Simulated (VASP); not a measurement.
# ZrS (Fm-3m) in VASP: notebook, part 2 of 2

VASP 6.6.1. Earlier steps stand in the parts before.

## Step 5: Single point, PBEsol (20.00 Å³/atom)

This run uses another cell than the first one, of 20.00 Å³/atom.

Contents of INCAR:

```
SYSTEM = ZrS
PREC     = Accurate       ! precision mode
ENCUT    = 520            ! plane-wave cutoff, eV
EDIFF    = 1E-6           ! SCF threshold, eV
ISMEAR   = 0              ! smearing method
SIGMA    = 0.15           ! smearing width, eV
LREAL    = .False.        ! projectors in reciprocal space
LASPH    = .True.         ! aspherical terms in the spheres
NELM     = 100            ! most SCF steps
ALGO     = Normal         ! electronic algorithm
ISIF     = 2              ! what is computed and relaxed
LWAVE    = .False.        ! write WAVECAR
LCHARG   = .False.        ! write CHGCAR
GGA      = PS             ! functional
NBANDS   = 16             ! bands
```

Contents of KPOINTS:

```
Automatic mesh
0
Gamma
  16 16 16
  0 0 0
```

Contents of POSCAR:

```
ZrS
1.0
    0.0000000000      2.7144176166      2.7144176166
    2.7144176166      0.0000000000      2.7144176166
    2.7144176166      2.7144176166      0.0000000000
Zr S
1 1
Direct
    0.0000000000      0.0000000000      0.0000000000
    0.5000000000      0.5000000000      0.5000000000
```

Potentials or basis: VASP PAW PBE potentials, release 64 (Zr_sv, S).

Run with:

```bash
$ cat potpaw_PBE.64/Zr_sv/POTCAR potpaw_PBE.64/S/POTCAR > POTCAR
$ mpirun -np 1 vasp_std > vasp.out
```

OUTCAR:

```text
SYSTEM = ZrS
   PREC = Accurate
   ENCUT = 520
   EDIFF = 1E-6
   ISMEAR = 0
   LREAL = .False.
   LASPH = .True.
   NELM = 100
   ISIF = 2
   GGA = PS

 ion  position               nearest neighbor table
   1  0.000  0.000  0.000-   2 2.71   2 2.71   2 2.71   2 2.71   2 2.71   2 2.71
   2  0.500  0.500  0.500-   1 2.71   1 2.71   1 2.71   1 2.71   1 2.71   1 2.71

  LATTYP: Found a face centered cubic cell.
 ALAT       =     5.4288352332

  Lattice vectors:

 A1 = (   0.0000000000,   2.7144176166,   2.7144176166)
 A2 = (   2.7144176166,   0.0000000000,   2.7144176166)
[... 643 lines left out ...]

  FORCE on cell =-STRESS in cart. coord.  units (eV):
  Direction    XX          YY          ZZ          XY          YZ          ZX
  --------------------------------------------------------------------------------------
  -------------------------------------------------------------------------------------
  Total       -3.9059732     -3.9059732     -3.9059732      0.0000000      0.0000000      0.0000000
  in kB     -156.4515423   -156.4515423   -156.4515423      0.0000000      0.0000000      0.0000000
  external PRESSURE =    -156.4515423 kB  Pullay stress =       0.0000000 kB

 VOLUME and BASIS-vectors are now :
 -----------------------------------------------------------------------------
  energy-cutoff  :      520.00
  volume of cell :       40.00
      direct lattice vectors                 reciprocal lattice vectors
     0.000000000  2.714417617  2.714417617    -0.184201575  0.184201575  0.184201575
     2.714417617  0.000000000  2.714417617     0.184201575 -0.184201575  0.184201575
     2.714417617  2.714417617  0.000000000     0.184201575  0.184201575 -0.184201575

 POSITION                                       TOTAL-FORCE (eV/Angst)
 -----------------------------------------------------------------------------------
      0.00000      0.00000      0.00000         0.000000     -0.000000      0.000000
      2.71442      2.71442      2.71442        -0.000000      0.000000      0.000000
 -----------------------------------------------------------------------------------
    total drift:                               -0.000000      0.000000      0.000000

  FREE ENERGIE OF THE ION-ELECTRON SYSTEM (eV)
  ---------------------------------------------------
  free  energy   TOTEN  =       -16.2158946483 eV

  energy  without entropy=      -16.1987318112  energy(sigma->0) =      -16.20731323
```

OSZICAR:

```text
N       E                     dE             d eps       ncg     rms          rms(c)
DAV:   1     0.119670735000E+03    0.11967E+03   -0.94522E+03  4640   0.109E+03
DAV:   2    -0.117401328975E+02   -0.13141E+03   -0.12709E+03  6128   0.274E+02
DAV:   3    -0.171125283371E+02   -0.53724E+01   -0.53300E+01  7464   0.491E+01
DAV:   4    -0.172145784262E+02   -0.10205E+00   -0.10201E+00  5872   0.605E+00
DAV:   5    -0.172163607041E+02   -0.17823E-02   -0.17823E-02  6872   0.656E-01    0.122E+01
DAV:   6    -0.162612795121E+02    0.95508E+00   -0.21583E+00  5672   0.950E+00    0.532E+00
DAV:   7    -0.162240003204E+02    0.37279E-01   -0.17506E-01  6384   0.263E+00    0.229E+00
DAV:   8    -0.162166132669E+02    0.73871E-02   -0.30215E-02  5504   0.997E-01    0.416E-01
DAV:   9    -0.162158751511E+02    0.73812E-03   -0.29660E-03  5896   0.284E-01    0.183E-01
DAV:  10    -0.162159046721E+02   -0.29521E-04   -0.47182E-04  5784   0.205E-01    0.823E-02
DAV:  11    -0.162158983304E+02    0.63417E-05   -0.84919E-05  6136   0.687E-02    0.153E-02
DAV:  12    -0.162158945595E+02    0.37709E-05   -0.92779E-06  5656   0.199E-02    0.282E-03
DAV:  13    -0.162158946483E+02   -0.88756E-07   -0.53404E-07  3232   0.511E-03
   1 F= -.16215895E+02 E0= -.16207313E+02  d E =-.171628E-01
```

It took 1.7 min on 1 thread of Intel Xeon Platinum 8259CL at 2.50GHz (Skylake/Cascade Lake), shared host; peak memory 0.23 GiB.

Results:

```yaml
Free_energy: -16.2159 eV
Pressure: -15.6 GPa
Band_gap_on_the_k_mesh: zero (bands 9 and 10 overlap by 2.39 eV)
```

Levels at points of the mesh, in eV from the Fermi level:
```csv
k point,band 5,band 6,band 7,band 8,band 9,band 10,band 11,band 12,band 13,band 14
"(0.00, 0.00, 0.00)",-15.36,-3.47,-3.47,-3.47,-1.16,-1.16,-1.16,-0.58,-0.58,1.03
"(0.50, 0.00, 0.00)",-14.13,-7.52,-5.57,-5.57,1.23,1.23,1.45,1.78,4.76,4.76
"(0.50, 0.50, 0.00)",-14.60,-6.04,-4.37,-4.37,-3.01,0.45,2.00,2.00,2.36,2.50
```

Caveat: the cell stands under tension; the PAW data sets were made with another functional, which shifts forces and pressure a little.

## Step 6: Summary

```csv
cell,gap on the mesh (eV),pressure (GPa)
"a = 3.587 Å, angles 60.0°, 2 atoms",none,9.3
"a = 3.717 Å, angles 60.0°, 2 atoms",none,-6.7
"a = 3.779 Å, angles 60.0°, 2 atoms",none,-11.9
"a = 3.839 Å, angles 60.0°, 2 atoms",none,-15.6
```

Alike in all rows: task single point; level PBEsol; potentials or basis VASP PAW PBE potentials, release 64 (Zr_sv, S); no spin polarisation; k mesh 16 × 16 × 16; cutoff (eV) 520; smearing gaussian 0.15 eV.

Caveats: the PAW data sets were made with another functional, which shifts forces and pressure a little; the cell stands under tension (at least some runs); the cell stands under pressure (at least some runs).

Absolute energies hang on the potentials; compare differences alone.
